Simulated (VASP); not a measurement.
# ZrSi2 (Cmcm) in VASP: single point with LDA

Aim: the single point of ZrSi2 with LDA.

Everything below comes from runs of VASP 6.6.1. Logs are shortened: lines on timing, memory, paths and dates and some standing lists are left out, and cuts for length are marked.

## 1. The cell of the first run

It takes space group Cmcm (No. 63, orthorhombic). Conventional cell: a = 3.683 Å, b = 14.871 Å, c = 3.673 Å, α = 90.00°, β = 90.00°, γ = 90.00°. Zr (site symmetry m2m) has 10 Si at 2.72 to 2.98 Å and 6 Zr at 3.65 to 3.68 Å within 3.7 Å. Within 3.2 Å of Si (site symmetry m2m) lie 2 Si at 2.39 Å and 6 Zr at 2.72 to 2.98 Å. Si (site symmetry m2m) has 8 Si at 2.60 to 3.48 Å and 4 Zr at 2.82 Å within 3.5 Å.

## 2. Single point, LDA

INCAR reads:

```
SYSTEM = ZrSi2
  PREC = Accurate
  ENCUT = 520
  EDIFF = 1E-6
  ISMEAR = 0
  SIGMA = 0.1
  LREAL = .False.
  LASPH = .True.
  NELM = 80
  ALGO = Normal
  ISIF = 2
  LWAVE = .False.
  LCHARG = .False.
  NBANDS = 29
```

KPOINTS reads:

```
regular mesh
0
Gamma
  6 6 6
  0 0 0
```

POSCAR reads:

```
ZrSi2
1.0
    1.8417421100     -7.4355685300      0.0000000000
    1.8417421100      7.4355685300      0.0000000000
    0.0000000000      0.0000000000      3.6732512100
Zr Si
2 4
Direct
    0.8940881300      0.1059118700      0.2500000000
    0.1059118700      0.8940881300      0.7500000000
    0.4485385800      0.5514614200      0.7500000000
    0.5514614200      0.4485385800      0.2500000000
    0.2502490200      0.7497509800      0.2500000000
    0.7497509800      0.2502490200      0.7500000000
```

Potentials or basis: VASP PAW LDA potentials, release 64 (Zr_sv, Si).

Command:

```
> cat potpaw_LDA.64/Zr_sv/POTCAR potpaw_LDA.64/Si/POTCAR > POTCAR
> mpirun -np 1 vasp_std > vasp.out
```

OUTCAR:

```text
SYSTEM = ZrSi2
   PREC = Accurate
   ENCUT = 520
   EDIFF = 1E-6
   ISMEAR = 0
   LREAL = .False.
   LASPH = .True.
   NELM = 80
   ISIF = 2

 ion  position               nearest neighbor table
   1  0.894  0.106  0.250-   3 2.72   3 2.72   3 2.72   3 2.72   5 2.82   5 2.82   6 2.82   6 2.82
                             4 2.98   4 2.98   2 3.65   2 3.65
   2  0.106  0.894  0.750-   4 2.72   4 2.72   4 2.72   4 2.72   6 2.82   6 2.82   5 2.82   5 2.82
                             3 2.98   3 2.98   1 3.65   1 3.65
   3  0.449  0.551  0.750-   4 2.39   4 2.39   1 2.72   1 2.72   1 2.72   1 2.72   2 2.98   2 2.98

   4  0.551  0.449  0.250-   3 2.39   3 2.39   2 2.72   2 2.72   2 2.72   2 2.72   1 2.98   1 2.98

   5  0.250  0.750  0.250-   6 2.60   6 2.60   6 2.60   6 2.60   1 2.82   1 2.82   2 2.82   2 2.82

   6  0.750  0.250  0.750-   5 2.60   5 2.60   5 2.60   5 2.60   2 2.82   2 2.82   1 2.82   1 2.82

  LATTYP: Found a base centered orthorhombic cell.
 ALAT       =     3.6834842200
 B/A-ratio  =     4.0372473918
 C/A-ratio  =     0.9972219210

  Lattice vectors:

 A1 = (   1.8417421100,  -7.4355685300,   0.0000000000)
 A2 = (   1.8417421100,   7.4355685300,   0.0000000000)
 A3 = (   0.0000000000,   0.0000000000,   3.6732512100)

Analysis of symmetry for initial positions (statically):
=====================================================================
 Subroutine PRICEL returns:
 Original cell was already a primitive cell.

 Routine SETGRP: Setting up the symmetry group for a
 base centered orthorhombic supercell.

 Subroutine GETGRP returns: Found  8 space group operations
 (whereof  4 operations were pure point group operations)
 out of a pool of  8 trial point group operations.

The static configuration has the point symmetry C_2h.
 The point group associated with its full space group is D_2h.

Analysis of symmetry for dynamics (positions and initial velocities):
=====================================================================
 Subroutine PRICEL returns:
 Original cell was already a primitive cell.

 Routine SETGRP: Setting up the symmetry group for a
 base centered orthorhombic supercell.

 Subroutine GETGRP returns: Found  8 space group operations
 (whereof  4 operations were pure point group operations)
 out of a pool of  8 trial point group operations.

The dynamic configuration has the point symmetry C_2h.
 The point group associated with its full space group is D_2h.
[... 108 lines left out ...]
   LREAL  =      F    real-space projection
   EDIFFG = 0.1E-04   stopping-criterion for IOM
   NSW    =      0    number of steps for IOM
   IBRION =     -1    ionic relax: 0-MD 1-quasi-New 2-CG
   NFREE  =      0    steps in history (QN), initial steepest desc. (CG)
   ISIF   =      2    stress and relaxation
   ISYM   =      2    0-nonsym 1-usesym 2-fastsym
   POTIM  = 0.5000    time-step for ionic-motion
   TEBEG  =    0.0;   TEEND  =   0.0 temperature during run
   PSTRESS=    0.0 pullay stress
   NELECT =      40.0000    total number of electrons
   NUPDOWN=      -1.0000    fix difference up-down
   EMIN   =  10.00;   EMAX   =-10.00  energy-range for DOS
   EFERMI =   0.00;   METHOD = LEGACY
   ISMEAR =     0;   SIGMA  =   0.10  broadening in eV -4-tet -1-fermi 0-gaus
   EFERMI_NEDOS =   21; number of points for ismear=-14 and -15
   IALGO  =     38    algorithm
   IMIX   =      4    mixing-type and parameters
     AMIX     =   0.40;   BMIX     =  1.00
     AMIX_MAG =   1.60;   BMIX_MAG =  1.00
  volume/ion in A,a.u.               =      16.77       113.15
  Fermi-wavevector in a.u.,A,eV,Ry     =   1.203798  2.274848 19.716606  1.449130
  Thomas-Fermi vector in A             =   2.339541
   LORBIT       =      0    0 simple, 1 ext, 2 COOP (PROOUT), +10 PAW based schemes
   GGA     = CA    functional components
   LHFCALC =     F    Hartree Fock is set to
   AEXX    =    0.0000 exact exchange contribution
   IVDW    =     0    specifies the selected vdW correction
   LEPSILON=     F    determine dielectric tensor
   LRPA    =     F    only Hartree local field effects (RPA)
 non-spin polarized calculation
 Gauss-broadening in eV      SIGMA  =   0.10
  energy-cutoff  :      520.00
  volume of cell :      100.61
 maximum number of plane-waves:      2732
 NGX is ok and might be reduce to    60

 number of electron      40.0000000 magnetization

 Free energy of the ion-electron system (eV)
  ---------------------------------------------------
  ext. energy  EPLUGINS =         0.00000000
  ---------------------------------------------------
  free energy    TOTEN  =       -46.90011338 eV

  energy without entropy =      -46.89067805  energy(sigma->0) =      -46.89539572

 E-fermi :   9.8896     XC(G=0): -11.3943

 val. band max:        9.8860694283   @ k =  -0.3333   0.3333   0.5000
 cond. band min:       9.8923569294   @ k =   0.0000   0.0000   0.5000
 fundamental gap:      0.0062875011
 Fermi energy:         9.8896420074

 k-point     1 :       0.0000    0.0000    0.0000
  band No.  band energies     occupation
      1     -38.6336      2.00000
      2     -38.6223      2.00000
      3     -17.0223      2.00000
      4     -16.8655      2.00000
      5     -16.8654      2.00000
      6     -16.8451      2.00000
[... 757 lines left out ...]
     28      13.6149      0.00000
     29      13.8528      0.00000

 [... further k-points ...]

------------------------ aborting loop because EDIFF is reached ----------------------------------------

  FORCE on cell =-STRESS in cart. coord.  units (eV):
  Direction    XX          YY          ZZ          XY          YZ          ZX
  --------------------------------------------------------------------------------------
  -------------------------------------------------------------------------------------
  Total       -2.8228798     -3.5268887     -3.3667766      0.0000000      0.0000000      0.0000000
  in kB      -44.9551384    -56.1666741    -53.6168457      0.0000000      0.0000000      0.0000000
  external PRESSURE =     -51.5795527 kB  Pullay stress =       0.0000000 kB

 VOLUME and BASIS-vectors are now :
 -----------------------------------------------------------------------------
  energy-cutoff  :      520.00
  volume of cell :      100.61
      direct lattice vectors                 reciprocal lattice vectors
     1.841742110 -7.435568530  0.000000000     0.271482091 -0.067244354  0.000000000
     1.841742110  7.435568530  0.000000000     0.271482091  0.067244354  0.000000000
     0.000000000  0.000000000  3.673251210     0.000000000  0.000000000  0.272238391

 POSITION                                       TOTAL-FORCE (eV/Angst)
 -----------------------------------------------------------------------------------
      1.84174     -5.86054      0.91831         0.000000     -0.061747      0.000000
      1.84174      5.86054      2.75494         0.000000      0.061747     -0.000000
      1.84174      0.76529      2.75494         0.000000      0.160081      0.000000
      1.84174     -0.76529      0.91831         0.000000     -0.160081      0.000000
      1.84174      3.71408      0.91831         0.000000      0.030935      0.000000
      1.84174     -3.71408      2.75494         0.000000     -0.030935      0.000000
 -----------------------------------------------------------------------------------
    total drift:                                0.000000      0.000000      0.000000

  FREE ENERGIE OF THE ION-ELECTRON SYSTEM (eV)
  ---------------------------------------------------
  free  energy   TOTEN  =       -46.9001133812 eV

  energy  without entropy=      -46.8906780528  energy(sigma->0) =      -46.89539572
```

It took 2.9 min on 1 thread of Intel Xeon Platinum 8259CL at 2.50GHz (Skylake/Cascade Lake), shared host; peak memory 0.31 GiB.

Results:

| Item | Value |
| --- | --- |
| Free energy | -46.9001 eV |
| Pressure | -5.2 GPa |
| Largest force | 0.160 eV/Å |
| Band gap on the k mesh | zero (bands 20 and 21 overlap by 0.83 eV) |

Forces in eV/Å, atoms in the order of the input:
```
Zr   0.000 -0.062  0.000
Zr   0.000  0.062  0.000
Si   0.000  0.160  0.000
Si   0.000 -0.160  0.000
Si   0.000  0.031  0.000
Si   0.000 -0.031  0.000
```

Levels at points of the mesh, in eV from the Fermi level:
```tsv
k point	band 18	band 19	band 20	band 21	band 22	band 23
(0.00, 0.00, 0.00)	-2.36	-2.30	-0.13	1.16	1.33	1.36
(0.50, 0.00, 0.00)	-1.44	-0.91	-0.44	-0.43	0.88	0.88
(0.50, 0.50, 0.00)	-1.82	-1.53	0.30	1.08	1.10	1.53
(0.00, 0.00, 0.50)	-1.89	-0.03	-0.03	0.00	0.00	1.56
(0.50, 0.00, 0.50)	-3.26	-2.05	-2.05	2.09	2.09	3.13
(0.50, 0.50, 0.50)	-2.10	-0.85	-0.85	0.01	0.01	2.26
```

Caveat: the cell stands under tension.
